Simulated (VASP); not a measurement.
A run of VASP 6.6.1:

INCAR

```
  PREC = Accurate
  ENCUT = 500
  EDIFF = 1E-7
  ISMEAR = 1
  SIGMA = 0.1
  LREAL = F
  LASPH = T
  NELM = 200
  ALGO = Normal
  ISIF = 3
  LWAVE = F
  LCHARG = F
  GGA = PS
  IBRION = 2
  NSW = 80
  EDIFFG = -0.02
  PSTRESS = 300.0
  GGA_COMPAT = F
  NELMIN = 4
  LMAXMIX = 6
```

The input KPOINTS:

```
regular mesh
0
Gamma
  6 6 6
```

Contents of POSCAR:

```
LaAg
1.0
    3.7600000000      0.0000000000      0.0000000000
    0.0000000000      3.7600000000      0.0000000000
    0.0000000000      0.0000000000      3.7600000000
La Ag
1 1
Direct
    0.5000000000      0.5000000000      0.5000000000
    0.0000000000      0.0000000000      0.0000000000
```

Potentials or basis: VASP PAW PBE potentials, release 64 (La, Ag).

Command:

```sh
$ cat potpaw_PBE.64/La/POTCAR potpaw_PBE.64/Ag/POTCAR > POTCAR
$ mpirun -np 1 vasp_std > vasp.out
```

Hardware: 1 thread of Intel(R) Xeon(R) Processor (Emerald Rapids) (shared host).

Question: Estimate the wall time of this run.

Answer: It took 110 s on 1 thread of Intel(R) Xeon(R) Processor (Emerald Rapids), on a shared host, peak memory 0.19 GiB. Counts: scf iterations 65, k points 20, ion steps 5.
